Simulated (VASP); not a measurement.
Write the native input for VASP 6.6.1 that does the following.

```
Task                   : single point
Functional             : r2SCAN
Potentials or basis    : VASP PAW PBE potentials, release 64 (Sn_d, O)
Cutoff                 : 520 eV
k mesh                 : 7 × 7 × 10
Occupations            : fermi-dirac, width 0.05 eV
Spin                   : no spin polarisation
Dipole correction      : no
Further INCAR settings : ALGO = Normal; EDIFF = 1e-07; NBANDS = 35
```

Crystal: SnO2 (rutile type).

```
Sn O
1.0
     4.15448    0.00000    0.00000
     0.00000    4.15448    0.00000
     0.00000    0.00000    3.02522
Sn O
2 4
Direct
  0.00000 0.00000 0.00000
  0.50000 0.50000 0.50000
  0.30766 0.30766 0.00000
  0.69234 0.69234 0.00000
  0.80766 0.19234 0.50000
  0.19234 0.80766 0.50000
```

The input as run:

POSCAR

```
SnO2
1.0
    4.1544795227      0.0000000000      0.0000000000
    0.0000000000      4.1544795227      0.0000000000
    0.0000000000      0.0000000000      3.0252202186
Sn O
2 4
Direct
    0.0000000000      0.0000000000      0.0000000000
    0.5000000000      0.5000000000      0.5000000000
    0.3076595518      0.3076595518      0.0000000000
    0.6923404482      0.6923404482      0.0000000000
    0.8076595518      0.1923404482      0.5000000000
    0.1923404482      0.8076595518      0.5000000000
```

INCAR.step1

```
SYSTEM = SnO2
PREC = Accurate ; ENCUT = 520
ISMEAR = -1 ; SIGMA = 0.05
LREAL = .FALSE. ; LASPH = .TRUE.
NELM = 100 ; NBANDS = 35
GGA = PE ; ALGO = Normal
EDIFF = 1E-4 ; LWAVE = .TRUE.
LCHARG = .FALSE.
```

INCAR.step2

```
SYSTEM = SnO2
PREC = Accurate ; ENCUT = 520
EDIFF = 1E-7 ; ISMEAR = -1
SIGMA = 0.05 ; LREAL = .FALSE.
LASPH = .TRUE. ; NELM = 100
ALGO = Normal ; ISIF = 2
LWAVE = .FALSE. ; LCHARG = .TRUE.
METAGGA = R2SCAN ; LMIXTAU = .TRUE.
LELF = .TRUE. ; LVHAR = .TRUE.
NBANDS = 35 ; ISTART = 1
```

KPOINTS

```
regular mesh
0
G
  7 7 10
  0 0 0
```

Potentials or basis: VASP PAW PBE potentials, release 64 (Sn_d, O).

The run is started by

```bash
$ cat potpaw_PBE.64/Sn_d/POTCAR potpaw_PBE.64/O/POTCAR > POTCAR
$ cp INCAR.step1 INCAR
$ mpirun -np 1 vasp_std > vasp.out
$ cp INCAR.step2 INCAR
$ mpirun -np 1 vasp_std > vasp.out
```

Results of the run:

```yaml
Pressure: 147.0 GPa
Largest_force: 0.055 eV/Å
Band_gap_on_the_k_mesh: 5.89 eV (least direct gap 6.22 eV)
```

Caveat: the cell stands under pressure; the PAW data sets were made with another functional, which shifts forces and pressure a little; spin-orbit coupling is left out, which moves the levels of the heavy elements.

Wall time 110 s on 1 thread of Intel(R) Xeon(R) 6975P-C (Granite Rapids), on a shared host, peak memory 0.22 GiB.
